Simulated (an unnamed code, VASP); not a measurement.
One calculation of Sr, two programs

```xyz
2
Lattice="0.0000 4.4125 4.4125 4.4125 0.0000 4.4125 4.4125 4.4125 0.0000" Properties=species:S:1:pos:R:3 pbc="T T T"
Sr    1.1031    1.1031    1.1031
Sr    7.7219    7.7219    7.7219
```

Alike in both runs: task single point; functional LDA; k mesh 7 × 7 × 7; occupations fermi-dirac, width 0.1 eV; no spin polarisation.

|  | VASP | unnamed code |
| --- | --- | --- |
| version | VASP 6.6.1 | unnamed code |
| potentials or method | VASP PAW LDA potentials, release 64 (Sr_sv) | plane waves (420 eV) with PAW, scalar-relativistic |
| plane-wave cutoff (eV) | 520 | 420 |
| valence electrons in the cell | 20 | 20 |

```csv
,VASP,unnamed code,unnamed code less VASP
pressure (GPa),0.4,0.4,+0.02
```

The unnamed code warns that its potentials were made for another functional, while VASP's fit it. LDA's correlation is that of Perdew and Zunger in VASP and of Perdew and Wang (1992) in the unnamed code.

How long it took:

- unnamed code: 2.8 s of wall time on 2 threads of an Intel Xeon Platinum 8259CL (Skylake/Cascade Lake), started by `dft run input.yaml --threads 2 --pin off --max-ram 5120MiB --backend cpu --events-out ev --progress --plain --runs-dir out`.

Each time is that of a single run on a host shared with other jobs, which can slow it. A time includes anything else that the run computed. The unnamed code was a development build.
